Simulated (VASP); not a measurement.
# WS2 in VASP: single point with LDA

Aim: the single point of WS2 with LDA.

Program: VASP 6.6.1. These are calculated values, not measurements. Logs are shortened: lines on timing, memory, paths and dates and some standing lists are left out, and cuts for length are marked.

## Step 1: The cell of the first run

The cell holds a slab with vacuum, 6 atoms: a = 3.183 Å, b = 3.183 Å, c = 23.669 Å, α = 90.00°, β = 90.00°, γ = 120.00°.

## Step 2: Single point, LDA

Contents of INCAR:

```
SYSTEM = WS2
  PREC = Accurate
  ENCUT = 500
  EDIFF = 1E-6
  ISMEAR = 1
  SIGMA = 0.05
  LREAL = .False.
  LASPH = .True.
  NELM = 120
  ALGO = Normal
  ISIF = 2
  LWAVE = .False.
  LCHARG = .True.
  GGA = CA
  LELF = .True.
  LVHAR = .True.
  NBANDS = 35
  GGA_COMPAT = .False.
```

Contents of KPOINTS:

```
Automatic mesh
0
Gamma
  8 8 1
  0 0 0
```

Contents of POSCAR:

```
WS2
1.0
    3.1832090000      0.0000000000      0.0000000000
   -1.5916040000      2.7567390000      0.0000000000
    0.0000000000      0.0000000000     23.6687630000
W S
2 4
Direct
    0.3333333333      0.6666666667      0.6373180000
    0.6666666667      0.3333333333      0.3626820000
    0.3333333333      0.6666666667      0.2968160000
    0.6666666667      0.3333333333      0.5714420000
    0.3333333333      0.6666666667      0.4285580000
    0.6666666667      0.3333333333      0.7031840000
```

Potentials or basis: VASP PAW LDA potentials, release 64 (W_sv, S).

Launch:

```console
$ cat potpaw_LDA.64/W_sv/POTCAR potpaw_LDA.64/S/POTCAR > POTCAR
$ mpirun -np 1 vasp_std > vasp.out
```

OUTCAR:

```text
SYSTEM = WS2
   PREC = Accurate
   ENCUT = 500
   EDIFF = 1E-6
   ISMEAR = 1
   LREAL = .False.
   LASPH = .True.
   NELM = 120
   ISIF = 2
   GGA = CA

 ion  position               nearest neighbor table
   1  0.333  0.667  0.637-   6 2.41   6 2.41   6 2.41   4 2.41   4 2.41   4 2.41
   2  0.667  0.333  0.363-   3 2.41   3 2.41   3 2.41   5 2.41   5 2.41   5 2.41
   3  0.333  0.667  0.297-   2 2.41   2 2.41   2 2.41
   4  0.667  0.333  0.571-   1 2.41   1 2.41   1 2.41
   5  0.333  0.667  0.429-   2 2.41   2 2.41   2 2.41
   6  0.667  0.333  0.703-   1 2.41   1 2.41   1 2.41

  LATTYP: Found a hexagonal cell.
 ALAT       =     3.1832090000
 C/A-ratio  =     7.4355039207

  Lattice vectors:

 A1 = (   3.1832090000,   0.0000000000,   0.0000000000)
 A2 = (  -1.5916040000,   2.7567390000,   0.0000000000)
 A3 = (   0.0000000000,   0.0000000000,  23.6687630000)

Analysis of symmetry for initial positions (statically):
=====================================================================
 Subroutine PRICEL returns:
 Original cell was already a primitive cell.

 Routine SETGRP: Setting up the symmetry group for a
 hexagonal supercell.

 Subroutine GETGRP returns: Found 12 space group operations
 (whereof 12 operations were pure point group operations)
 out of a pool of 24 trial point group operations.

The static configuration has the point symmetry D_3d.

Analysis of symmetry for dynamics (positions and initial velocities):
=====================================================================
 Subroutine PRICEL returns:
 Original cell was already a primitive cell.

 Routine SETGRP: Setting up the symmetry group for a
 hexagonal supercell.

 Subroutine GETGRP returns: Found 12 space group operations
 (whereof 12 operations were pure point group operations)
 out of a pool of 24 trial point group operations.

The dynamic configuration has the point symmetry D_3d.

 Subroutine INISYM returns: Found 12 space group operations
 (whereof 12 operations are pure point group operations),
 and found     1 'primitive' translations

----------------------------------------------------------------------------------------

                                     Primitive cell

  volume of cell :     207.6999

  direct lattice vectors                    reciprocal lattice vectors
     3.183209000  0.000000000  0.000000000     0.314148396  0.181373660  0.000000000
    -1.591604000  2.756739000  0.000000000     0.000000000  0.362747435  0.000000000
     0.000000000  0.000000000 23.668763000     0.000000000  0.000000000  0.042249779

  length of vectors
     3.183209000  3.183208006 23.668763000     0.362747321  0.362747435  0.042249779

  position of ions in fractional coordinates (direct lattice)
     0.333333333  0.666666667  0.637318000
     0.666666667  0.333333333  0.362682000
     0.333333333  0.666666667  0.296816000
     0.666666667  0.333333333  0.571442000
     0.333333333  0.666666667  0.428558000
     0.666666667  0.333333333  0.703184000

  ion indices of the primitive-cell ions
   primitive index   ion index
                 1           1
                 2           2
                 3           3
                 4           4
                 5           5
                 6           6

----------------------------------------------------------------------------------------

 KPOINTS: Automatic mesh

Automatic generation of k-mesh.
 Grid dimensions read from file:
 generate k-points for:    8    8    1

 Generating k-lattice:

  Cartesian coordinates                     Fractional coordinates (reciprocal lattice)
     0.039268549  0.022671708  0.000000000     0.125000000  0.000000000  0.000000000
     0.000000000  0.045343429  0.000000000     0.000000000  0.125000000  0.000000000
     0.000000000  0.000000000  0.042249779     0.000000000  0.000000000  1.000000000

  Length of vectors
     0.045343415  0.045343429  0.042249779

  Shift w.r.t. Gamma in fractional coordinates (k-lattice)
     0.000000000  0.000000000  0.000000000

 Subroutine IBZKPT returns following result:
 ===========================================

 Found     10 irreducible k-points:

 Following reciprocal coordinates:
            Coordinates               Weight
  0.000000  0.000000  0.000000      1.000000
  0.125000  0.000000  0.000000      6.000000
  0.250000  0.000000  0.000000      6.000000
  0.375000  0.000000  0.000000      6.000000
  0.500000  0.000000  0.000000      3.000000
  0.125000  0.125000  0.000000      6.000000
  0.250000  0.125000  0.000000     12.000000
  0.375000  0.125000  0.000000     12.000000
  0.250000  0.250000  0.000000      6.000000
  0.375000  0.250000  0.000000      6.000000
   k-points           NKPTS =     10   k-points in BZ     NKDIM =     10   number of bands    NBANDS=     35
   number of dos      NEDOS =    301   number of ions     NIONS =      6
   total plane-waves  NPLWV = 103680
   dimension x,y,z NGX =    24 NGY =   24 NGZ =  180
   dimension x,y,z NGXF=    48 NGYF=   48 NGZF=  360
   ions per type =               2   4
   NGX,Y,Z   is equivalent  to a cutoff of  12.53, 12.53, 12.64 a.u.
   NGXF,Y,Z  is equivalent  to a cutoff of  25.07, 25.07, 25.29 a.u.
 SYSTEM =  WS2
   PREC   = accura    normal or accurate (medium, high low for compatibility)
   ISTART =      0    job   : 0-new  1-cont  2-samecut
   ICHARG =      2    charge: 1-file 2-atom 10-const
   ISPIN  =      1    spin polarized calculation?
   LNONCOLLINEAR =      F non collinear calculations
   LSORBIT =      F    spin-orbit coupling
   LASPH  =      T    aspherical Exc in radial PAW
   ENCUT  =  500.0 eV  36.75 Ry    6.06 a.u.   5.80  5.80 43.15*2*pi/ulx,y,z
   NELM   =    120;   NELMIN=  2; NELMDL= -5     # of ELM steps
   EDIFF  = 0.1E-05   stopping-criterion for ELM
   LREAL  =      F    real-space projection
   EDIFFG = 0.1E-04   stopping-criterion for IOM
   NSW    =      0    number of steps for IOM
   IBRION =     -1    ionic relax: 0-MD 1-quasi-New 2-CG
   NFREE  =      0    steps in history (QN), initial steepest desc. (CG)
   ISIF   =      2    stress and relaxation
   ISYM   =      2    0-nonsym 1-usesym 2-fastsym
   POTIM  = 0.5000    time-step for ionic-motion
   TEBEG  =    0.0;   TEEND  =   0.0 temperature during run
   PSTRESS=    0.0 pullay stress
   NELECT =      52.0000    total number of electrons
   NUPDOWN=      -1.0000    fix difference up-down
   EMIN   =  10.00;   EMAX   =-10.00  energy-range for DOS
   EFERMI =   0.00;   METHOD = LEGACY
   ISMEAR =     1;   SIGMA  =   0.05  broadening in eV -4-tet -1-fermi 0-gaus
   EFERMI_NEDOS =   21; number of points for ismear=-14 and -15
   IALGO  =     38    algorithm
   IMIX   =      4    mixing-type and parameters
     AMIX     =   0.40;   BMIX     =  1.00
     AMIX_MAG =   1.60;   BMIX_MAG =  1.00
  volume/ion in A,a.u.               =      34.62       233.60
  Fermi-wavevector in a.u.,A,eV,Ry     =   1.031804  1.949827 14.485024  1.064619
  Thomas-Fermi vector in A             =   2.165970
   LORBIT       =      0    0 simple, 1 ext, 2 COOP (PROOUT), +10 PAW based schemes
   GGA     = CA    functional components
   LHFCALC =     F    Hartree Fock is set to
   AEXX    =    0.0000 exact exchange contribution
   IVDW    =     0    specifies the selected vdW correction
   LEPSILON=     F    determine dielectric tensor
   LRPA    =     F    only Hartree local field effects (RPA)
 non-spin polarized calculation
 Methfessel and Paxton  Order N= 1 SIGMA  =   0.05
  energy-cutoff  :      500.00
  volume of cell :      207.70
 maximum number of plane-waves:      5296
 NGX is ok and might be reduce to    24

 number of electron      52.0000001 magnetization

 Free energy of the ion-electron system (eV)
  ---------------------------------------------------
  ext. energy  EPLUGINS =         0.00000000
  ---------------------------------------------------
  free energy    TOTEN  =       -52.31954348 eV

  energy without entropy =      -52.31958878  energy(sigma->0) =      -52.31955858

 E-fermi :   0.8774     XC(G=0):  -6.2875

 val. band max:        0.8353446326   @ k =   0.0000   0.0000   0.0000
 cond. band min:       2.5056911955   @ k =   0.2500   0.1250   0.0000
 fundamental gap:      1.6703465629
 Fermi energy:         0.8774387430

 k-point     1 :       0.0000    0.0000    0.0000
  band No.  band energies     occupation
      1     -73.0343      2.00000
      2     -73.0343      2.00000
      3     -37.5427      2.00000
      4     -37.5427      2.00000
      5     -37.3835      2.00000
      6     -37.3835      2.00000
[... 27 lines left out ...]
     34       3.6258      0.00000
     35       5.5777      0.00000

 k-point     2 :       0.1250    0.0000    0.0000
  band No.  band energies     occupation
      1     -73.0318      2.00000
      2     -73.0318      2.00000
      3     -37.5336      2.00000
      4     -37.5336      2.00000
      5     -37.4345      2.00000
      6     -37.4345      2.00000
[... 27 lines left out ...]
     34       3.8587      0.00000
     35       6.2364      0.00000

 k-point     3 :       0.2500    0.0000    0.0000
  band No.  band energies     occupation
      1     -73.0257      2.00000
      2     -73.0257      2.00000
      3     -37.5557      2.00000
      4     -37.5556      2.00000
      5     -37.5114      2.00000
      6     -37.5114      2.00000
[... 27 lines left out ...]
     34       4.6653      0.00000
     35       7.0620      0.00000

 k-point     4 :       0.3750    0.0000    0.0000
  band No.  band energies     occupation
      1     -73.0196      2.00000
      2     -73.0196      2.00000
      3     -37.6743      2.00000
      4     -37.6743      2.00000
      5     -37.4891      2.00000
      6     -37.4891      2.00000
[... 27 lines left out ...]
     34       5.1890      0.00000
     35       6.5058      0.00000

 k-point     5 :       0.5000    0.0000    0.0000
  band No.  band energies     occupation
      1     -73.0170      2.00000
      2     -73.0170      2.00000
      3     -37.7228      2.00000
      4     -37.7228      2.00000
      5     -37.4799      2.00000
      6     -37.4799      2.00000
[... 27 lines left out ...]
     34       5.3418      0.00000
     35       5.4532      0.00000

 k-point     6 :       0.1250    0.1250    0.0000
  band No.  band energies     occupation
      1     -73.0275      2.00000
      2     -73.0275      2.00000
      3     -37.5179      2.00000
      4     -37.5179      2.00000
      5     -37.5149      2.00000
      6     -37.5149      2.00000
[... 27 lines left out ...]
     34       4.6393      0.00000
     35       6.8704      0.00000

 k-point     7 :       0.2500    0.1250    0.0000
  band No.  band energies     occupation
      1     -73.0214      2.00000
      2     -73.0214      2.00000
      3     -37.6224      2.00000
      4     -37.6224      2.00000
      5     -37.4957      2.00000
      6     -37.4957      2.00000
[... 27 lines left out ...]
     34       5.3168      0.00000
     35       7.7000      0.00000

 k-point     8 :       0.3750    0.1250    0.0000
  band No.  band energies     occupation
      1     -73.0170      2.00000
      2     -73.0170      2.00000
      3     -37.6966      2.00000
      4     -37.6966      2.00000
      5     -37.4911      2.00000
      6     -37.4911      2.00000
[... 27 lines left out ...]
     34       5.2739      0.00000
     35       6.2185      0.00000

 k-point     9 :       0.2500    0.2500    0.0000
  band No.  band energies     occupation
      1     -73.0170      2.00000
      2     -73.0170      2.00000
      3     -37.6605      2.00000
      4     -37.6605      2.00000
      5     -37.5284      2.00000
      6     -37.5284      2.00000
[... 27 lines left out ...]
     34       5.7590      0.00000
     35       7.2942      0.00000

 k-point    10 :       0.3750    0.2500    0.0000
  band No.  band energies     occupation
      1     -73.0152      2.00000
      2     -73.0152      2.00000
      3     -37.6643      2.00000
      4     -37.6643      2.00000
      5     -37.5677      2.00000
      6     -37.5677      2.00000
[... 27 lines left out ...]
     34       5.8964      0.00000
     35       6.7510      0.00000

------------------------ aborting loop because EDIFF is reached ----------------------------------------

  FORCE on cell =-STRESS in cart. coord.  units (eV):
  Direction    XX          YY          ZZ          XY          YZ          ZX
  --------------------------------------------------------------------------------------
  -------------------------------------------------------------------------------------
  Total       -4.2169319     -4.2169292     -2.4942829     -0.0000008      0.0000000      0.0000000
  in kB      -32.5290065    -32.5289863    -19.2406582     -0.0000059      0.0000000      0.0000000
  external PRESSURE =     -28.0995503 kB  Pullay stress =       0.0000000 kB

 VOLUME and BASIS-vectors are now :
 -----------------------------------------------------------------------------
  energy-cutoff  :      500.00
  volume of cell :      207.70
      direct lattice vectors                 reciprocal lattice vectors
     3.183209000  0.000000000  0.000000000     0.314148396  0.181373660  0.000000000
    -1.591604000  2.756739000  0.000000000     0.000000000  0.362747435  0.000000000
     0.000000000  0.000000000 23.668763000     0.000000000  0.000000000  0.042249779

 POSITION                                       TOTAL-FORCE (eV/Angst)
 -----------------------------------------------------------------------------------
      0.00000      1.83783     15.08453        -0.000000      0.000000      0.004318
      1.59160      0.91891      8.58423         0.000000     -0.000000     -0.004318
      0.00000      1.83783      7.02527         0.000000     -0.000000      0.346644
      1.59160      0.91891     13.52533         0.000000     -0.000000      0.258646
      0.00000      1.83783     10.14344        -0.000000      0.000000     -0.258646
      1.59160      0.91891     16.64350         0.000000      0.000000     -0.346644
 -----------------------------------------------------------------------------------
    total drift:                               -0.000000     -0.000000      0.000000

  FREE ENERGIE OF THE ION-ELECTRON SYSTEM (eV)
  ---------------------------------------------------
  free  energy   TOTEN  =       -52.3195434795 eV

  energy  without entropy=      -52.3195887756  energy(sigma->0) =      -52.31955858
```

Run time: 2.1 min. Hardware: 1 thread of Intel Xeon (Emerald Rapids), shared host; peak memory 0.27 GiB.

What came out:

| Property | Result |
| --- | --- |
| Free energy | -52.3195 eV |
| Largest force | 0.347 eV/Å |
| Band gap on the k mesh | 1.67 eV (least direct gap 2.21 eV) |

Forces on the atoms (eV/Å):
```
W    0.000  0.000  0.004
W    0.000  0.000 -0.004
S    0.000  0.000  0.347
S    0.000  0.000  0.259
S    0.000  0.000 -0.259
S    0.000  0.000 -0.347
```

Caveat: there is no dipole correction, which matters where the two faces differ; spin-orbit coupling is left out, which moves the levels of the heavy elements.
